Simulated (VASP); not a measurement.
K2TaH6: single point with PBE

The system is K2TaH6.

```
CELL_PARAMETERS angstrom
-3.07077 3.07077 4.31714
3.07077 -3.07077 4.31714
3.07077 3.07077 -4.31714
ATOMIC_POSITIONS crystal
K 0.75000 0.25000 0.50000
K 0.25000 0.75000 0.50000
Ta 0.00000 0.00000 0.00000
H 0.78289 0.78289 0.56578
H 0.78289 0.21711 0.00000
H 0.21711 0.21711 0.43422
H 0.21711 0.78289 0.00000
H 0.78203 0.78203 0.00000
H 0.21797 0.21797 0.00000
```

The cell was generated, and may not be a known phase.

| Property | Result |
| --- | --- |
| Program | VASP 6.6.1 |
| Task | single point |
| Functional | PBE |
| Potentials or basis | VASP PAW PBE potentials, release 64 (K_sv, Ta_pv, H) |
| Cutoff | 520 eV |
| k mesh | 4 × 4 × 4 |
| Occupations | gaussian, width 0.1 eV |
| Spin | no spin polarisation |

```
Pressure               : 0.0 GPa
Largest force          : 0.035 eV/Å
Band gap on the k mesh : zero (an odd number of electrons rules out a gap without spin polarisation)
```

Forces in eV/Å, atoms in the order of the input:
```
K    0.000  0.000  0.000
K    0.000  0.000  0.000
Ta   0.000  0.000  0.000
H   -0.001 -0.001  0.000
H    0.001 -0.001  0.000
H    0.001  0.001  0.000
H   -0.001  0.001  0.000
H    0.000  0.000 -0.035
H    0.000  0.000  0.035
```

Stress tensor (GPa, compression positive):
```
-0.07  0.00  0.00
 0.00 -0.07  0.00
 0.00  0.00  0.12
```

Levels at points of the mesh, in eV from the Fermi level:
```tsv
k point	band 14	band 15	band 16	band 17	band 18	band 19	band 20	band 21	band 22	band 23
(0.00, 0.00, 0.00)	-3.75	-2.17	-2.17	-2.16	0.10	0.10	0.10	3.62	5.00	5.03
(0.50, 0.00, 0.00)	-3.80	-2.93	-1.98	-1.96	0.00	0.16	0.16	4.47	4.51	4.53
(0.50, 0.50, 0.00)	-3.65	-2.70	-2.15	-2.15	-0.18	0.24	0.24	3.04	4.91	5.02
(0.50, 0.50, 0.50)	-3.65	-2.68	-2.16	-2.16	-0.18	0.24	0.24	3.05	4.88	5.02
```

It took 110 s on 1 thread of Intel(R) Xeon(R) 6975P-C (Granite Rapids), with other jobs on the host, peak memory 0.33 GiB.

Caveat: spin-orbit coupling is left out, which moves the levels of the heavy elements; an odd number of electrons without spin polarisation forces a metal; a magnetic or distorted state may lie lower.
